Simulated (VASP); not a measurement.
# Te2Mo in VASP: further runs

Runs on Te2Mo. Level: PBE+D3(BJ). Tasks: single point.

Program: VASP 6.6.1. These are calculated values, not measurements. Logs are shortened: lines on timing, memory, paths and dates and some standing lists are left out, and cuts for length are marked.

### 1 The cell of the first run

The cell holds a slab with vacuum, 3 atoms: a = 3.645 Å, b = 3.645 Å, c = 32.000 Å, α = 90.00°, β = 90.00°, γ = 120.00°.

### 2 Single point, PBE+D3(BJ)

File INCAR:

```
SYSTEM = Te2Mo
PREC = Accurate
ENCUT = 400
EDIFF = 1E-6
ISMEAR = 1
SIGMA = 0.02
LREAL = .False.
LASPH = .True.
NELM = 120
ALGO = Normal
ISIF = 2
LWAVE = .False.
LCHARG = .False.
LDIPOL = .True.
IDIPOL = 3
DIPOL = 0.5 0.5 0.500
GGA = PE
IVDW = 12
ISYM = 0
NBANDS = 20
GGA_COMPAT = .False.
NELMDL = -8
```

File KPOINTS:

```
regular mesh
0
Gamma
  9 9 1
  0 0 0
```

File POSCAR:

```
Te2Mo
1.0
    3.6450000000      0.0000000000      0.0000000000
   -1.8225000000      3.1566625968      0.0000000000
    0.0000000000      0.0000000000     32.0000000000
Mo Te
1 2
Direct
    0.0000000000      0.0000000000      0.5000000000
    0.3333333333      0.6666666667      0.5582500000
    0.3333333333      0.6666666667      0.4417500000
```

Potentials or basis: VASP PAW PBE potentials, release 64 (Mo_sv, Te).

On the command line:

```console
> cat potpaw_PBE.64/Mo_sv/POTCAR potpaw_PBE.64/Te/POTCAR > POTCAR
> mpirun -np 1 vasp_std > vasp.out
```

OUTCAR:

```text
SYSTEM = Te2Mo
   PREC = Accurate
   ENCUT = 400
   EDIFF = 1E-6
   ISMEAR = 1
   LREAL = .False.
   LASPH = .True.
   NELM = 120
   ISIF = 2
   GGA = PE
   IVDW = 12
   ISYM = 0
   NELMDL = -8
 IVDW          = 12

 ion  position               nearest neighbor table
   1  0.000  0.000  0.500-   2 2.81   3 2.81   2 2.81   3 2.81   2 2.81   3 2.81
   2  0.333  0.667  0.558-   1 2.81   1 2.81   1 2.81
   3  0.333  0.667  0.442-   1 2.81   1 2.81   1 2.81

IMPORTANT INFORMATION: All symmetrisations will be switched off!
NOSYMM: (Re-)initialisation of all symmetry stuff for point group C_1.

----------------------------------------------------------------------------------------

                                     Primitive cell

  volume of cell :     368.1931

  direct lattice vectors                    reciprocal lattice vectors
     3.645000000  0.000000000  0.000000000     0.274348422  0.158395136  0.000000000
    -1.822500000  3.156662597  0.000000000     0.000000000  0.316790271  0.000000000
     0.000000000  0.000000000 32.000000000     0.000000000  0.000000000  0.031250000

  length of vectors
     3.645000000  3.645000000 32.000000000     0.316790271  0.316790271  0.031250000

  position of ions in fractional coordinates (direct lattice)
     0.000000000  0.000000000  0.500000000
     0.333333333  0.666666667  0.558250000
     0.333333333  0.666666667  0.441750000

  ion indices of the primitive-cell ions
   primitive index   ion index
                 1           1
                 2           2
                 3           3

----------------------------------------------------------------------------------------

 KPOINTS: regular mesh

Automatic generation of k-mesh.
 Grid dimensions read from file:
 generate k-points for:    9    9    1

 Generating k-lattice:

  Cartesian coordinates                     Fractional coordinates (reciprocal lattice)
     0.030483158  0.017599460  0.000000000     0.111111111  0.000000000  0.000000000
     0.000000000  0.035198919  0.000000000     0.000000000  0.111111111  0.000000000
     0.000000000  0.000000000  0.031250000     0.000000000  0.000000000  1.000000000

  Length of vectors
     0.035198919  0.035198919  0.031250000

  Shift w.r.t. Gamma in fractional coordinates (k-lattice)
     0.000000000  0.000000000  0.000000000

 Subroutine IBZKPT returns following result:
 ===========================================

 Found     41 irreducible k-points:

 Following reciprocal coordinates:
            Coordinates               Weight
  0.000000  0.000000  0.000000      1.000000
  0.111111 -0.000000  0.000000      2.000000
  0.000000  0.111111  0.000000      2.000000
 -0.111111  0.111111  0.000000      2.000000
  0.222222  0.000000  0.000000      2.000000
  0.000000  0.222222  0.000000      2.000000
[... 16 lines left out ...]
  0.333333  0.111111  0.000000      2.000000
 -0.111111  0.444444  0.000000      2.000000
 [... further k-points ...]
   k-points           NKPTS =     41   k-points in BZ     NKDIM =     41   number of bands    NBANDS=     20
   number of dos      NEDOS =    301   number of ions     NIONS =      3
   total plane-waves  NPLWV = 120960
   dimension x,y,z NGX =    24 NGY =   24 NGZ =  210
   dimension x,y,z NGXF=    48 NGYF=   48 NGZF=  420
   ions per type =               1   2
   NGX,Y,Z   is equivalent  to a cutoff of  10.95, 10.95, 10.91 a.u.
   NGXF,Y,Z  is equivalent  to a cutoff of  21.89, 21.89, 21.82 a.u.
 SYSTEM =  Te2Mo
   PREC   = accura    normal or accurate (medium, high low for compatibility)
   ISTART =      0    job   : 0-new  1-cont  2-samecut
   ICHARG =      2    charge: 1-file 2-atom 10-const
   ISPIN  =      1    spin polarized calculation?
   LNONCOLLINEAR =      F non collinear calculations
   LSORBIT =      F    spin-orbit coupling
   LASPH  =      T    aspherical Exc in radial PAW
   ENCUT  =  400.0 eV  29.40 Ry    5.42 a.u.   5.94  5.94 52.18*2*pi/ulx,y,z
   NELM   =    120;   NELMIN=  2; NELMDL= -8     # of ELM steps
   EDIFF  = 0.1E-05   stopping-criterion for ELM
   LREAL  =      F    real-space projection
   EDIFFG = 0.1E-04   stopping-criterion for IOM
   NSW    =      0    number of steps for IOM
   IBRION =     -1    ionic relax: 0-MD 1-quasi-New 2-CG
   NFREE  =      0    steps in history (QN), initial steepest desc. (CG)
   ISIF   =      2    stress and relaxation
   ISYM   =      0    0-nonsym 1-usesym 2-fastsym
   POTIM  = 0.5000    time-step for ionic-motion
   TEBEG  =    0.0;   TEEND  =   0.0 temperature during run
   PSTRESS=    0.0 pullay stress
   NELECT =      26.0000    total number of electrons
   NUPDOWN=      -1.0000    fix difference up-down
   EMIN   =  10.00;   EMAX   =-10.00  energy-range for DOS
   EFERMI =   0.00;   METHOD = LEGACY
   ISMEAR =     1;   SIGMA  =   0.02  broadening in eV -4-tet -1-fermi 0-gaus
   EFERMI_NEDOS =   21; number of points for ismear=-14 and -15
   IALGO  =     38    algorithm
   IMIX   =      4    mixing-type and parameters
     AMIX     =   0.40;   BMIX     =  1.00
     AMIX_MAG =   1.60;   BMIX_MAG =  1.00
  volume/ion in A,a.u.               =     122.73       828.23
  Fermi-wavevector in a.u.,A,eV,Ry     =   0.676666  1.278712  6.229784  0.457876
  Thomas-Fermi vector in A             =   1.754046
   LORBIT       =      0    0 simple, 1 ext, 2 COOP (PROOUT), +10 PAW based schemes
   GGA     = PE    functional components
   LHFCALC =     F    Hartree Fock is set to
   AEXX    =    0.0000 exact exchange contribution
   IVDW    =    12    specifies the selected vdW correction
   LEPSILON=     F    determine dielectric tensor
   LRPA    =     F    only Hartree local field effects (RPA)
 non-spin polarized calculation
 Methfessel and Paxton  Order N= 1 SIGMA  =   0.02
  energy-cutoff  :      400.00
  volume of cell :      368.19
 maximum number of plane-waves:      6744
   NGX = 11   NGY = 11   NGZ =105

 dipolmoment           0.000000      0.000000     -0.000000 electrons x Angstroem

 number of electron      25.9999998 magnetization

 dipolmoment           0.000000      0.000000      0.000000 electrons x Angstroem

 Free energy of the ion-electron system (eV)
  ---------------------------------------------------
  ext. energy  EPLUGINS =         0.00000000
  ---------------------------------------------------
  free energy    TOTEN  =       -17.88704328 eV

  energy without entropy =      -17.88704328  energy(sigma->0) =      -17.88704328

 E-fermi :  -2.1000     XC(G=0):  -2.6026

 val. band max:       -2.2159906624   @ k =   0.3333   0.3333   0.0000
 cond. band min:      -1.2478514720   @ k =   0.3333   0.3333   0.0000
 fundamental gap:      0.9681391904
 Fermi energy:        -2.0999993217

 k-point     1 :       0.0000    0.0000    0.0000
  band No.  band energies     occupation
      1     -63.0534      2.00000
      2     -37.1500      2.00000
      3     -37.0822      2.00000
      4     -37.0822      2.00000
      5     -14.3723      2.00000
      6     -13.5949      2.00000
[... 12 lines left out ...]
     19       2.2133      0.00000
     20       2.6494      0.00000

 k-point     2 :       0.1111   -0.0000    0.0000
  band No.  band energies     occupation
      1     -63.0528      2.00000
      2     -37.1481      2.00000
      3     -37.0919      2.00000
      4     -37.0845      2.00000
      5     -14.2255      2.00000
      6     -13.4891      2.00000
[... 12 lines left out ...]
     19       2.4073      0.00000
     20       2.8461      0.00000

 k-point     3 :       0.0000    0.1111    0.0000
  band No.  band energies     occupation
      1     -63.0528      2.00000
      2     -37.1481      2.00000
      3     -37.0919      2.00000
      4     -37.0845      2.00000
      5     -14.2255      2.00000
      6     -13.4891      2.00000
[... 12 lines left out ...]
     19       2.4073      0.00000
     20       2.8461      0.00000

 k-point     4 :      -0.1111    0.1111    0.0000
  band No.  band energies     occupation
      1     -63.0528      2.00000
      2     -37.1481      2.00000
      3     -37.0919      2.00000
      4     -37.0845      2.00000
      5     -14.2255      2.00000
      6     -13.4891      2.00000
[... 12 lines left out ...]
     19       2.4073      0.00000
     20       2.8461      0.00000

 k-point     5 :       0.2222    0.0000    0.0000
  band No.  band energies     occupation
      1     -63.0512      2.00000
      2     -37.1431      2.00000
      3     -37.1162      2.00000
      4     -37.0903      2.00000
      5     -13.8142      2.00000
      6     -13.1948      2.00000
[... 12 lines left out ...]
     19       2.9521      0.00000
     20       3.3975      0.00000
[... 353 lines left out ...]
      6     -12.9371      2.00000
[... 12 lines left out ...]
     19       3.4650      0.00000
     20       3.9509      0.00000

 k-point    22 :       0.3333   -0.1111    0.0000
  band No.  band energies     occupation
      1     -63.0499      2.00000
      2     -37.1393      2.00000
      3     -37.1319      2.00000
      4     -37.0976      2.00000
      5     -13.4504      2.00000
      6     -12.9371      2.00000
[... 12 lines left out ...]
     19       3.4650      0.00000
     20       3.9509      0.00000

 k-point    23 :       0.3333    0.1111    0.0000
  band No.  band energies     occupation
      1     -63.0484      2.00000
      2     -37.1527      2.00000
      3     -37.1346      2.00000
      4     -37.1049      2.00000
      5     -12.9091      2.00000
      6     -12.5642      2.00000
[... 12 lines left out ...]
     19       3.9210      0.00000
     20       4.1279      0.00000

 k-point    24 :      -0.1111    0.4444    0.0000
  band No.  band energies     occupation
      1     -63.0484      2.00000
      2     -37.1527      2.00000
      3     -37.1346      2.00000
      4     -37.1049      2.00000
      5     -12.9091      2.00000
      6     -12.5642      2.00000
[... 12 lines left out ...]
     19       3.9210      0.00000
     20       4.1279      0.00000

 [... further k-points ...]

------------------------ aborting loop because EDIFF is reached ----------------------------------------

 vacuum level on the upper side and lower side of the slab       (xc-potential included)        -0.007        -0.007

 Edisp (eV)   -1.09776

 E8    (eV) :    -0.5348

  FORCE on cell =-STRESS in cart. coord.  units (eV):
  Direction    XX          YY          ZZ          XY          YZ          ZX
  --------------------------------------------------------------------------------------
  -------------------------------------------------------------------------------------
  Total      -4.15733    -4.15734    -4.38112    -0.00000     0.00000    -0.00000
  in kB     -18.09047   -18.09047   -19.06426    -0.00000     0.00000    -0.00000
  external pressure =      -18.42 kB  Pullay stress =        0.00 kB

 VOLUME and BASIS-vectors are now :
 -----------------------------------------------------------------------------
  energy-cutoff  :      400.00
  volume of cell :      368.19
      direct lattice vectors                 reciprocal lattice vectors
     3.645000000  0.000000000  0.000000000     0.274348422  0.158395136  0.000000000
    -1.822500000  3.156662597  0.000000000     0.000000000  0.316790271  0.000000000
     0.000000000  0.000000000 32.000000000     0.000000000  0.000000000  0.031250000

 POSITION                                       TOTAL-FORCE (eV/Angst)
 -----------------------------------------------------------------------------------
      0.00000      0.00000     16.00000        -0.000000      0.000000     -0.000000
     -0.00000      2.10444     17.86400         0.000000     -0.000000     -1.146084
     -0.00000      2.10444     14.13600         0.000000      0.000000      1.146085
 -----------------------------------------------------------------------------------
    total drift:                               -0.000000      0.000000     -0.000001

  FREE ENERGIE OF THE ION-ELECTRON SYSTEM (eV)
  ---------------------------------------------------
  free  energy   TOTEN  =       -18.9848005969 eV

  energy  without entropy=      -18.9848005969  energy(sigma->0) =      -18.98480060

 vacuum level on the upper side and lower side of the slab         2.612         2.612
```

It took 4.7 min on 1 thread of Intel Xeon 8481C, shared host; peak memory 0.46 GiB.

What came out:

- Free energy: -18.9848 eV
- Largest force: 1.146 eV/Å
- Band gap on the k mesh: 0.97 eV
- Dispersion energy per atom: -0.366 eV

Forces on the atoms (eV/Å):
```
Mo   0.000  0.000  0.000
Te   0.000  0.000 -1.146
Te   0.000  0.000  1.146
```

Caveat: spin-orbit coupling is left out, which moves the levels of the heavy elements.

### 3 Single point, PBE+D3(BJ)

This run uses another cell than the first one.

File INCAR:

```
ALGO     = Normal         # electronic algorithm
DIPOL    = 0.5 0.5 0.500
EDIFF    = 1E-6           # SCF threshold, eV
ENCUT    = 400            # plane-wave cutoff, eV
GGA      = PE             # functional
GGA_COMPAT= False        
IDIPOL   = 3            
ISIF     = 2              # what is computed and relaxed
ISMEAR   = 0              # smearing method
IVDW     = 12             # dispersion correction
LASPH    = True           # aspherical terms in the spheres
LCHARG   = False          # write CHGCAR
LDIPOL   = True         
LREAL    = False          # projectors in reciprocal space
LWAVE    = False          # write WAVECAR
NBANDS   = 20             # bands
NELM     = 120            # most SCF steps
NELMDL   = -8           
PREC     = Accurate       # precision mode
SIGMA    = 0.02           # smearing width, eV
```

File KPOINTS:

```
k-points
0
Gamma
  9 9 1
```

File POSCAR:

```
Te2Mo
1.0
    3.2940000000      0.0000000000      0.0000000000
   -1.6470000000      2.8526876801      0.0000000000
    0.0000000000      0.0000000000     32.0000000000
Mo Te
1 2
Direct
    0.0000000000      0.0000000000      0.5000000000
    0.3333333333      0.6666666667      0.5523437500
    0.3333333333      0.6666666667      0.4476562500
```

Potentials or basis: VASP PAW PBE potentials, release 64 (Mo_sv, Te).

On the command line:

```console
> cat potpaw_PBE.64/Mo_sv/POTCAR potpaw_PBE.64/Te/POTCAR > POTCAR
> mpirun -np 1 vasp_std > vasp.out
```

It took 80 s on 1 thread of Intel Xeon 8481C, shared host; peak memory 0.36 GiB.

The run converged. Its results:

| Property | Result |
| --- | --- |
| Free energy | -18.0152 eV |
| Largest force | 4.355 eV/Å |
| Band gap on the k mesh | 1.44 eV (least direct gap 1.51 eV) |
| Dispersion energy per atom | -0.469 eV |

Forces in eV/Å, atoms in the order of the input:
```
Mo   0.000  0.000  0.000
Te   0.000  0.000  4.355
Te   0.000  0.000 -4.355
```

Levels at points of the mesh, in eV from the valence-band top:
```csv
k point,band 10,band 11,band 12,band 13,band 14,band 15,band 16,band 17
"(0.00, 0.00, 0.00)",-1.88,-0.99,-0.99,-0.70,4.28,4.28,4.44,4.59
```

Caveat: spin-orbit coupling is left out, which moves the levels of the heavy elements.

### 4 Single point, PBE+D3(BJ)

This run uses another cell than the first one.

File INCAR:

```
SYSTEM = Te2Mo
  ALGO = Normal
  DIPOL = 0.5 0.5 0.500
  EDIFF = 1E-6
  ENCUT = 400
  GGA = PE
  GGA_COMPAT = .False.
  IDIPOL = 3
  ISIF = 2
  ISMEAR = 0
  IVDW = 12
  LASPH = .True.
  LCHARG = .False.
  LDIPOL = .True.
  LREAL = .False.
  LWAVE = .False.
  NBANDS = 20
  NELM = 120
  NELMDL = -8
  PREC = Accurate
  SIGMA = 0.02
```

File KPOINTS:

```
k-points
0
Gamma
  9 9 1
  0 0 0
```

File POSCAR:

```
Te2Mo
1.0
    3.7150000000      0.0000000000      0.0000000000
   -1.8575000000      3.2172843751      0.0000000000
    0.0000000000      0.0000000000     32.0000000000
Mo Te
1 2
Direct
    0.0000000000      0.0000000000      0.5000000000
    0.3333333333      0.6666666667      0.5612031250
    0.3333333333      0.6666666667      0.4387968750
```

On the command line:

```console
> cat potpaw_PBE.64/Mo_sv/POTCAR potpaw_PBE.64/Te/POTCAR > POTCAR
> mpirun -np 1 vasp_std > vasp.out
```

Wall time 79 s (1 thread of Intel Xeon 8481C, shared host); peak memory 0.36 GiB.

The run converged. Its results:

```yaml
Free_energy: -18.6236 eV
Largest_force: 2.153 eV/Å
Band_gap_on_the_k_mesh: 0.92 eV
Dispersion_energy_per_atom: -0.396 eV
```

Forces in eV/Å, atoms in the order of the input:
```
Mo   0.000  0.000  0.000
Te   0.000  0.000 -2.153
Te   0.000  0.000  2.153
```

Levels at points of the mesh, in eV from the valence-band top:
```
           k point  band 10  band 11  band 12  band 13  band 14  band 15  band 16  band 17
(0.00, 0.00, 0.00)    -1.27    -0.71    -0.71    -0.48     2.37     2.37     2.47     2.47
```

Caveat: spin-orbit coupling is left out, which moves the levels of the heavy elements.

### 5 Summary

```tsv
cell	smearing	gap on the mesh (eV)	largest force (eV/Å)
a = 3.645, b = 3.645, c = 32.000 Å, angles 90.0, 90.0, 120.0°, 3 atoms, atomic positions A	methfessel-paxton 0.02 eV	0.97	1.15
a = 3.294, b = 3.294, c = 32.000 Å, angles 90.0, 90.0, 120.0°, 3 atoms, atomic positions B	gaussian 0.02 eV	1.44	4.36
a = 3.715, b = 3.715, c = 32.000 Å, angles 90.0, 90.0, 120.0°, 3 atoms, atomic positions C	gaussian 0.02 eV	0.92	2.15
```

Alike in all rows: task single point; level PBE+D3(BJ); potentials or basis VASP PAW PBE potentials, release 64 (Mo_sv, Te); no spin polarisation; k mesh 9 × 9 × 1; cutoff (eV) 400.

Caveats: spin-orbit coupling is left out, which moves the levels of the heavy elements.

Total energies depend on the potentials used, so only differences within one code and one set of settings carry meaning.
